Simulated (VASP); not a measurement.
# Ta2F (P-3m1) in VASP: a series of runs

Ta2F is run at these levels: PBE; tasks: single point, relaxation of cell and atoms.

All numbers are computed with VASP 6.6.1; they aren't measurements. Logs are shortened: lines on timing, memory, paths and dates and some standing lists are left out, and cuts for length are marked.

### Step 1. The cell of the first run

It takes space group P-3m1 (No. 164, trigonal). Conventional cell: a = 2.939 Å, b = 2.939 Å, c = 13.682 Å, α = 90.00°, β = 90.00°, γ = 120.00°. Ta (site symmetry 3m) has 3 F at 2.23 Å and 9 Ta at 2.94 to 3.03 Å within 3.1 Å. Ta (site symmetry 3m) has 12 Ta at 2.94 to 3.03 Å within 3.9 Å. F (site symmetry 3m) has 3 Ta at 2.23 Å and 6 F at 2.94 Å within 3.0 Å.

### Step 2. Single point, PBE

INCAR reads:

```
SYSTEM = Ta2F
ALGO     = Normal         ! electronic algorithm
EDIFF    = 1E-7           ! SCF threshold, eV
ENCUT    = 520            ! plane-wave cutoff, eV
GGA      = PE             ! functional
ISIF     = 2              ! what is computed and relaxed
ISMEAR   = 0              ! smearing method
LASPH    = .True.         ! aspherical terms in the spheres
LCHARG   = .False.        ! write CHGCAR
LREAL    = .False.        ! projectors in reciprocal space
LWAVE    = .False.        ! write WAVECAR
NBANDS   = 70             ! bands
NELM     = 80             ! most SCF steps
PREC     = Accurate       ! precision mode
SIGMA    = 0.2            ! smearing width, eV
```

KPOINTS reads:

```
k-points
0
Gamma
  8 4 2
  0 0 0
```

POSCAR reads:

```
Ta2F
1.0
    2.9388658245      0.0000000000      0.0000000000
    0.0000000000      5.0902649246      0.0000000000
    0.0000000000      0.0000000000     13.6824010573
Ta F
8 4
Direct
    1.0000000000      0.0000000000      0.2750174602
    0.5000000000      0.5000000000      0.2750174602
    0.5000000000      0.5000000000      0.7249825398
    1.0000000000      1.0000000000      0.7249825398
    1.0000000000      0.3333333333      0.0913541326
    0.5000000000      0.8333333333      0.0913541326
    0.5000000000      0.1666666667      0.9086458674
    0.0000000000      0.6666666667      0.9086458674
    0.5000000000      0.1666666667      0.3802603342
    0.0000000000      0.6666666667      0.3802603342
    1.0000000000      0.3333333333      0.6197396658
    0.5000000000      0.8333333333      0.6197396658
```

Potentials or basis: VASP PAW PBE potentials, release 64 (Ta_pv, F).

Command:

```console
cat potpaw_PBE.64/Ta_pv/POTCAR potpaw_PBE.64/F/POTCAR > POTCAR
mpirun -np 1 vasp_std > vasp.out
```

OUTCAR:

```text
SYSTEM = Ta2F
   EDIFF = 1E-7
   ENCUT = 520
   GGA = PE
   ISIF = 2
   ISMEAR = 0
   LASPH = .True.
   LREAL = .False.
   NELM = 80
   PREC = Accurate

 ion  position               nearest neighbor table
   1  0.000  0.000  0.275-  10 2.23   9 2.23   9 2.23   2 2.94   2 2.94   2 2.94   2 2.94   5 3.03
                             6 3.03   6 3.03
   2  0.500  0.500  0.275-   9 2.23  10 2.23  10 2.23   1 2.94   1 2.94   1 2.94   1 2.94   6 3.03
                             5 3.03   5 3.03
   3  0.500  0.500  0.725-  12 2.23  11 2.23  11 2.23   4 2.94   4 2.94   4 2.94   4 2.94   7 3.03
                             8 3.03   8 3.03
   4  0.000  0.000  0.725-  11 2.23  12 2.23  12 2.23   3 2.94   3 2.94   3 2.94   3 2.94   8 3.03
                             7 3.03   7 3.03
   5  0.000  0.333  0.091-   6 2.94   6 2.94   6 2.94   6 2.94   7 3.02   7 3.02   8 3.02   1 3.03
                             2 3.03   2 3.03
   6  0.500  0.833  0.091-   5 2.94   5 2.94   5 2.94   5 2.94   8 3.02   8 3.02   7 3.02   2 3.03
                             1 3.03   1 3.03
   7  0.500  0.167  0.909-   8 2.94   8 2.94   8 2.94   8 2.94   5 3.02   5 3.02   6 3.02   3 3.03
                             4 3.03   4 3.03
   8  0.000  0.667  0.909-   7 2.94   7 2.94   7 2.94   7 2.94   6 3.02   6 3.02   5 3.02   4 3.03
                             3 3.03   3 3.03
   9  0.500  0.167  0.380-   2 2.23   1 2.23   1 2.23
  10  0.000  0.667  0.380-   1 2.23   2 2.23   2 2.23
  11  0.000  0.333  0.620-   4 2.23   3 2.23   3 2.23
  12  0.500  0.833  0.620-   3 2.23   4 2.23   4 2.23

  LATTYP: Found a simple orthorhombic cell.
 ALAT       =     2.9388658245
 B/A-ratio  =     1.7320508075
 C/A-ratio  =     4.6556739485

  Lattice vectors:

 A1 = (   2.9388658245,   0.0000000000,   0.0000000000)
 A2 = (   0.0000000000,   5.0902649246,   0.0000000000)
 A3 = (   0.0000000000,   0.0000000000,  13.6824010573)

Analysis of symmetry for initial positions (statically):
=====================================================================
 Subroutine PRICEL returns following result:

  LATTYP: Found a hexagonal cell.
 ALAT       =     2.9388658245
 C/A-ratio  =     4.6556739485

  Lattice vectors:

 A1 = (  -2.9388658245,   0.0000000000,   0.0000000000)
 A2 = (   1.4694329123,  -2.5451324623,   0.0000000000)
 A3 = (   0.0000000000,   0.0000000000,  13.6824010573)

   2 primitive cells build up your supercell.

 Routine SETGRP: Setting up the symmetry group for a
 simple orthorhombic supercell.

 Subroutine GETGRP returns: Found  4 space group operations
 (whereof  4 operations were pure point group operations)
 out of a pool of  8 trial point group operations.

The static configuration has the point symmetry C_2h.

Analysis of symmetry for dynamics (positions and initial velocities):
=====================================================================
 Subroutine PRICEL returns following result:

  LATTYP: Found a hexagonal cell.
 ALAT       =     2.9388658245
 C/A-ratio  =     4.6556739485

  Lattice vectors:

 A1 = (  -2.9388658245,   0.0000000000,   0.0000000000)
 A2 = (   1.4694329123,  -2.5451324623,   0.0000000000)
 A3 = (   0.0000000000,   0.0000000000,  13.6824010573)

   2 primitive cells build up your supercell.

 Routine SETGRP: Setting up the symmetry group for a
 simple orthorhombic supercell.

 Subroutine GETGRP returns: Found  4 space group operations
 (whereof  4 operations were pure point group operations)
 out of a pool of  8 trial point group operations.

The dynamic configuration has the point symmetry C_2h.

 Subroutine INISYM returns: Found  4 space group operations
 (whereof  4 operations are pure point group operations),
 and found     2 'primitive' translations

----------------------------------------------------------------------------------------

                                     Primitive cell

  volume of cell :     102.3417

  direct lattice vectors                    reciprocal lattice vectors
    -2.938865825  0.000000000  0.000000000    -0.340267321 -0.196453429  0.000000000
     1.469432912 -2.545132462  0.000000000     0.000000000 -0.392906858  0.000000000
     0.000000000  0.000000000 13.682401057     0.000000000  0.000000000  0.073086587

  length of vectors
     2.938865825  2.938865824 13.682401057     0.392906858  0.392906858  0.073086587

  position of ions in fractional coordinates (direct lattice)
     0.000000000  0.000000000  0.275017460
     0.000000000  0.000000000  0.724982540
     0.666666667  0.333333333  0.091354133
     0.333333333  0.666666667  0.908645867
     0.333333333  0.666666667  0.380260334
     0.666666667  0.333333333  0.619739666

  ion indices of the primitive-cell ions
   primitive index   ion index
                 1           1
                 2           4
                 3           5
                 4           8
                 5          10
                 6          11

----------------------------------------------------------------------------------------

 KPOINTS: k-points

Automatic generation of k-mesh.
 Grid dimensions read from file:
 generate k-points for:    8    4    2

 Generating k-lattice:

  Cartesian coordinates                     Fractional coordinates (reciprocal lattice)
     0.042533415  0.000000000  0.000000000     0.125000000  0.000000000  0.000000000
     0.000000000  0.049113357  0.000000000     0.000000000  0.250000000  0.000000000
     0.000000000  0.000000000  0.036543294     0.000000000  0.000000000  0.500000000

  Length of vectors
     0.042533415  0.049113357  0.036543294

  Shift w.r.t. Gamma in fractional coordinates (k-lattice)
     0.000000000  0.000000000  0.000000000

 Subroutine IBZKPT returns following result:
 ===========================================

 Found     30 irreducible k-points:

 Following reciprocal coordinates:
            Coordinates               Weight
  0.000000  0.000000  0.000000      1.000000
  0.125000  0.000000  0.000000      2.000000
  0.250000  0.000000  0.000000      2.000000
  0.375000  0.000000  0.000000      2.000000
  0.500000  0.000000  0.000000      1.000000
  0.000000  0.250000  0.000000      2.000000
[... 16 lines left out ...]
  0.250000  0.250000  0.500000      4.000000
  0.375000  0.250000  0.500000      4.000000
 [... further k-points ...]
   k-points           NKPTS =     30   k-points in BZ     NKDIM =     30   number of bands    NBANDS=     70
   number of dos      NEDOS =    301   number of ions     NIONS =     12
   total plane-waves  NPLWV = 103680
   dimension x,y,z NGX =    24 NGY =   40 NGZ =  108
   dimension x,y,z NGXF=    48 NGYF=   80 NGZF=  216
   ions per type =               8   4
   NGX,Y,Z   is equivalent  to a cutoff of  13.58, 13.06, 13.12 a.u.
   NGXF,Y,Z  is equivalent  to a cutoff of  27.15, 26.13, 26.24 a.u.
 SYSTEM =  Ta2F
   PREC   = accura    normal or accurate (medium, high low for compatibility)
   ISTART =      0    job   : 0-new  1-cont  2-samecut
   ICHARG =      2    charge: 1-file 2-atom 10-const
   ISPIN  =      1    spin polarized calculation?
   LNONCOLLINEAR =      F non collinear calculations
   LSORBIT =      F    spin-orbit coupling
   LASPH  =      T    aspherical Exc in radial PAW
   ENCUT  =  520.0 eV  38.22 Ry    6.18 a.u.   5.46  9.46 25.44*2*pi/ulx,y,z
   NELM   =     80;   NELMIN=  2; NELMDL= -5     # of ELM steps
   EDIFF  = 0.1E-06   stopping-criterion for ELM
   LREAL  =      F    real-space projection
   EDIFFG = 0.1E-05   stopping-criterion for IOM
   NSW    =      0    number of steps for IOM
   IBRION =     -1    ionic relax: 0-MD 1-quasi-New 2-CG
   NFREE  =      0    steps in history (QN), initial steepest desc. (CG)
   ISIF   =      2    stress and relaxation
   ISYM   =      2    0-nonsym 1-usesym 2-fastsym
   POTIM  = 0.5000    time-step for ionic-motion
   TEBEG  =    0.0;   TEEND  =   0.0 temperature during run
   PSTRESS=    0.0 pullay stress
   NELECT =     116.0000    total number of electrons
   NUPDOWN=      -1.0000    fix difference up-down
   EMIN   =  10.00;   EMAX   =-10.00  energy-range for DOS
   EFERMI =   0.00;   METHOD = LEGACY
   ISMEAR =     0;   SIGMA  =   0.20  broadening in eV -4-tet -1-fermi 0-gaus
   EFERMI_NEDOS =   21; number of points for ismear=-14 and -15
   IALGO  =     38    algorithm
   IMIX   =      4    mixing-type and parameters
     AMIX     =   0.40;   BMIX     =  1.00
     AMIX_MAG =   1.60;   BMIX_MAG =  1.00
  volume/ion in A,a.u.               =      17.06       115.11
  Fermi-wavevector in a.u.,A,eV,Ry     =   1.354773  2.560151 24.972284  1.835411
  Thomas-Fermi vector in A             =   2.481917
   LORBIT       =      0    0 simple, 1 ext, 2 COOP (PROOUT), +10 PAW based schemes
   GGA     = PE    functional components
   LHFCALC =     F    Hartree Fock is set to
   AEXX    =    0.0000 exact exchange contribution
   IVDW    =     0    specifies the selected vdW correction
   LEPSILON=     F    determine dielectric tensor
   LRPA    =     F    only Hartree local field effects (RPA)
 non-spin polarized calculation
 Gauss-broadening in eV      SIGMA  =   0.20
  energy-cutoff  :      520.00
  volume of cell :      204.68
 maximum number of plane-waves:      5553
 NGX is ok and might be reduce to    24

 number of electron     115.9999998 magnetization

 Free energy of the ion-electron system (eV)
  ---------------------------------------------------
  ext. energy  EPLUGINS =         0.00000000
  ---------------------------------------------------
  free energy    TOTEN  =      -113.66607964 eV

  energy without entropy =     -113.52159608  energy(sigma->0) =     -113.59383786

 E-fermi :   4.5874     XC(G=0): -11.1286

 val. band max:        4.5826354723   @ k =   0.1250   0.2500   0.5000
 cond. band min:       4.6584791805   @ k =   0.3750   0.2500   0.5000
 fundamental gap:      0.0758437083
 Fermi energy:         4.5873906034

 k-point     1 :       0.0000    0.0000    0.0000
  band No.  band energies     occupation
      1     -31.0041      2.00000
      2     -31.0040      2.00000
      3     -30.7409      2.00000
      4     -30.7259      2.00000
      5     -30.5040      2.00000
      6     -30.5007      2.00000
[... 62 lines left out ...]
     69       7.5640      0.00000
     70       7.6093      0.00000
[... 1677 lines left out ...]
     69       7.5618      0.00000
     70       7.7887      0.00000

 [... further k-points ...]
[... 5 lines left out ...]
  --------------------------------------------------------------------------------------
  -------------------------------------------------------------------------------------
  Total       -0.5458959     -0.4624760      0.6502129      0.0000000      0.1657111      0.0000000
  in kB       -4.2730500     -3.6200732      5.0896010      0.0000000      1.2971190      0.0000000
  external PRESSURE =      -0.9345074 kB  Pullay stress =       0.0000000 kB

 VOLUME and BASIS-vectors are now :
 -----------------------------------------------------------------------------
  energy-cutoff  :      520.00
  volume of cell :      204.68
      direct lattice vectors                 reciprocal lattice vectors
     2.938865825  0.000000000  0.000000000     0.340267321  0.000000000  0.000000000
     0.000000000  5.090264925  0.000000000     0.000000000  0.196453429  0.000000000
     0.000000000  0.000000000 13.682401057     0.000000000  0.000000000  0.073086587

 POSITION                                       TOTAL-FORCE (eV/Angst)
 -----------------------------------------------------------------------------------
      0.00000      0.00000      3.76290         0.000000      0.014425     -0.018630
      1.46943      2.54513      3.76290        -0.000000      0.014425     -0.018630
      1.46943      2.54513      9.91950        -0.000000     -0.014425      0.018630
      0.00000      0.00000      9.91950        -0.000000     -0.014425      0.018630
      0.00000      1.69675      1.24994        -0.000000     -0.006731      0.065059
      1.46943      4.24189      1.24994        -0.000000     -0.006731      0.065059
      1.46943      0.84838     12.43246        -0.000000      0.006731     -0.065059
      0.00000      3.39351     12.43246        -0.000000      0.006731     -0.065059
      1.46943      0.84838      5.20287        -0.000000     -0.001510      0.038252
      0.00000      3.39351      5.20287        -0.000000     -0.001510      0.038252
      0.00000      1.69675      8.47953         0.000000      0.001510     -0.038252
      1.46943      4.24189      8.47953         0.000000      0.001510     -0.038252
 -----------------------------------------------------------------------------------
    total drift:                                0.000000      0.000000      0.000000

  FREE ENERGIE OF THE ION-ELECTRON SYSTEM (eV)
  ---------------------------------------------------
  free  energy   TOTEN  =      -113.6660796370 eV

  energy  without entropy=     -113.5215960800  energy(sigma->0) =     -113.59383786
```

Wall time 21 min (1 thread of Intel Xeon 8259CL, shared host); peak memory 0.5 GiB.

Results:

```
Free energy            : -113.6661 eV
Pressure               : -0.1 GPa
Largest force          : 0.065 eV/Å
Band gap on the k mesh : zero (bands 58 and 59 overlap by 0.20 eV)
```

Forces on the atoms (eV/Å):
```
Ta   0.000  0.014 -0.019
Ta   0.000  0.014 -0.019
Ta   0.000 -0.014  0.019
Ta   0.000 -0.014  0.019
Ta   0.000 -0.007  0.065
Ta   0.000 -0.007  0.065
Ta   0.000  0.007 -0.065
Ta   0.000  0.007 -0.065
F    0.000 -0.002  0.038
F    0.000 -0.002  0.038
F    0.000  0.002 -0.038
F    0.000  0.002 -0.038
```

Caveat: spin-orbit coupling is left out, which moves the levels of the heavy elements.

### Step 3. Relaxation of cell and atoms, PBE

INCAR reads:

```
PREC = Accurate
ENCUT = 700
EDIFF = 1E-7
ISMEAR = 0
SIGMA = 0.2
LREAL = F
LASPH = T
NELM = 120
ALGO = Normal
ISIF = 3
LWAVE = F
LCHARG = F
GGA = PE
IBRION = 2
NSW = 36
EDIFFG = -0.08
GGA_COMPAT = F
NELMIN = 4
```

KPOINTS reads:

```
Automatic mesh
0
Gamma
  6 6 2
```

POSCAR reads:

```
Ta2F
1.0
    2.8500000000      0.0000000000      0.0000000000
   -1.4250000000      2.4681724000      0.0000000000
    0.0000000000      0.0000000000     12.2000000000
Ta F
4 2
Direct
    0.0000000000      0.0000000000      0.2950000000
    0.0000000000      0.0000000000      0.7050000000
    0.3333333300      0.6666666700      0.0980000000
    0.6666666700      0.3333333300      0.9020000000
    0.6666666700      0.3333333300      0.4100000000
    0.3333333300      0.6666666700      0.5900000000
```

Potentials or basis: VASP PAW PBE potentials, release 64 (Ta_sv_GW, F).

Command:

```console
cat potpaw_PBE.64/Ta_sv_GW/POTCAR potpaw_PBE.64/F/POTCAR > POTCAR
mpirun -np 1 vasp_std > vasp.out
```

Wall time 33 min (1 thread of AMD EPYC 7R43 (Zen 3), shared host); peak memory 0.42 GiB.

The run converged. Its results:

| Item | Value |
| --- | --- |
| Free energy | -66.7308 eV |
| Relaxed volume | 15.99 Å³/atom |
| Relaxed cell | a = 2.909 Å, b = 2.909 Å, c = 13.088 Å, α = 90.00°, β = 90.00°, γ = 120.00° |
| Space group after relaxing (to 0.1 Å) | P-3m1 (No. 164) |
| Energy gained by relaxing | 105.4 meV/atom |
| Ionic steps | 15 |
| Pressure after relaxing | 0.0 GPa |
| Largest force after relaxing | 0.073 eV/Å |
| Band gap on the k mesh | zero (bands 33 and 34 overlap by 0.30 eV) |

Forces on the atoms (eV/Å):
```
Ta   0.000  0.000 -0.073
Ta   0.000  0.000  0.073
Ta   0.000  0.000 -0.071
Ta   0.000  0.000  0.071
F    0.000  0.000 -0.069
F    0.000  0.000  0.069
```

Stress tensor (GPa, compression positive):
```
 0.22  0.00  0.00
 0.00  0.22  0.00
 0.00  0.00 -0.49
```

Step by step:
| step | energy change (eV) | largest force (eV/Å) | pressure (GPa) | volume (Å³) |
| --- | --- | --- | --- | --- |
| 1 | 0.0000 | 0.8775 | 22.50 | 85.82 |
| 2 | 1.0289 | 2.0445 | -22.88 | 113.24 |
| 3 | -0.5879 | 0.5946 | -0.81 | 95.15 |
| 4 | -0.5897 | 0.5388 | 0.08 | 94.69 |
| 5 | -0.5896 | 0.5161 | 0.44 | 94.50 |
| 6 | -0.6086 | 0.1841 | 0.24 | 95.02 |
| 7 | -0.6086 | 0.1852 | 0.22 | 95.02 |
| 8 | -0.6143 | 0.1220 | -0.26 | 95.39 |
| 9 | -0.6160 | 0.1452 | -0.72 | 95.75 |
| 10 | -0.6198 | 0.1769 | -0.15 | 95.54 |
| 11 | -0.6223 | 0.2310 | 0.82 | 95.18 |
| 12 | -0.6258 | 0.1938 | 0.66 | 95.33 |
| 13 | -0.6308 | 0.0919 | 0.22 | 95.75 |
| 14 | -0.6308 | 0.0865 | 0.21 | 95.78 |
| 15 | -0.6322 | 0.0725 | -0.02 | 95.93 |

Final structure:
```
CELL_PARAMETERS angstrom
2.90923 0.00000 0.00000
-1.45461 2.51947 0.00000
0.00000 0.00000 13.08807
ATOMIC_POSITIONS crystal
Ta 0.00000 0.00000 0.29373
Ta 0.00000 0.00000 0.70627
Ta 0.33333 0.66667 0.09925
Ta 0.66667 0.33333 0.90075
F 0.66667 0.33333 0.40504
F 0.33333 0.66667 0.59496
```

Levels at points of the mesh, in eV from the Fermi level:
```csv
k point,band 29,band 30,band 31,band 32,band 33,band 34,band 35,band 36,band 37,band 38
"(0.00, 0.00, 0.00)",-1.07,-0.93,-0.66,0.30,0.30,0.37,0.37,0.84,0.84,0.90
"(0.50, 0.00, 0.00)",-2.90,-2.02,-1.22,-0.85,0.09,0.98,1.19,2.11,3.61,4.08
"(0.00, 0.00, 0.50)",-1.07,-0.93,-0.66,0.30,0.30,0.37,0.37,0.84,0.84,0.90
"(0.50, 0.00, 0.50)",-2.95,-2.01,-1.21,-0.86,0.09,0.99,1.19,2.10,3.62,4.12
```

Caveat: the k points lie up to 0.42 Å⁻¹ apart in the final cell; spin-orbit coupling is left out, which moves the levels of the heavy elements; the relaxation stopped at a loose force limit of 0.08 eV/Å, so its end isn't a converged minimum.

### Step 4. Single point, PBE

INCAR reads:

```
  ALGO = Normal
  EDIFF = 1E-6
  ENCUT = 600
  GGA = PE
  GGA_COMPAT = F
  ISIF = 2
  ISMEAR = 0
  LASPH = T
  LCHARG = T
  LELF = T
  LREAL = F
  LVHAR = T
  LWAVE = F
  NBANDS = 38
  NELM = 120
  PREC = Accurate
  SIGMA = 0.2
```

KPOINTS reads:

```
k-points
0
Gamma
  4 4 3
```

POSCAR reads:

```
Ta2F
1.0
    4.5068298084      0.0000000030      0.0000000000
   -2.2534149068      3.9030291031      0.0000000000
    0.0000000000      0.0000000000      5.7056082070
Ta F
4 2
Direct
    0.3333333333      0.6666666667      0.6372362063
    0.6666666667      0.3333333333      0.3627637937
    0.0000000000      0.0000000000      0.5000000000
    0.0000000000      0.0000000000      0.0000000000
    0.3333333333      0.6666666667      0.0019098985
    0.6666666667      0.3333333333      0.9980901015
```

Potentials or basis: VASP PAW PBE potentials, release 64 (Ta_pv, F).

Command:

```console
cat potpaw_PBE.64/Ta_pv/POTCAR potpaw_PBE.64/F/POTCAR > POTCAR
mpirun -np 1 vasp_std > vasp.out
```

Wall time 78 s (1 thread of Intel Xeon 8481C, shared host); peak memory 0.24 GiB.

It converged, with:

```
Free energy            : -52.5037 eV
Pressure               : 0.0 GPa
Largest force          : 0.061 eV/Å
Band gap on the k mesh : zero (bands 29 and 30 overlap by 0.39 eV)
```

Forces in eV/Å, atoms in the order of the input:
```
Ta   0.000  0.000 -0.054
Ta   0.000  0.000  0.054
Ta   0.000  0.000  0.000
Ta   0.000  0.000  0.000
F    0.000  0.000  0.061
F    0.000  0.000 -0.061
```

Stress tensor (GPa, compression positive):
```
-0.14  0.00  0.00
 0.00 -0.14  0.00
 0.00  0.00  0.35
```

Levels at points of the mesh, in eV from the Fermi level:
| k point | band 25 | band 26 | band 27 | band 28 | band 29 | band 30 | band 31 | band 32 | band 33 | band 34 |
| --- | --- | --- | --- | --- | --- | --- | --- | --- | --- | --- |
| (0.00, 0.00, 0.00) | -1.72 | -0.90 | -0.90 | -0.81 | -0.81 | 0.15 | 1.17 | 1.17 | 1.82 | 1.82 |
| (0.50, 0.00, 0.00) | -2.20 | -1.75 | -1.40 | -0.66 | -0.33 | 0.17 | 0.90 | 1.08 | 1.61 | 1.64 |

Caveat: the k points lie up to 0.40 Å⁻¹ apart; spin-orbit coupling is left out, which moves the levels of the heavy elements.

(Continued in part 2 of 2.)

The gap in the log of VASP goes by the Fermi energy; the results here count the filled bands.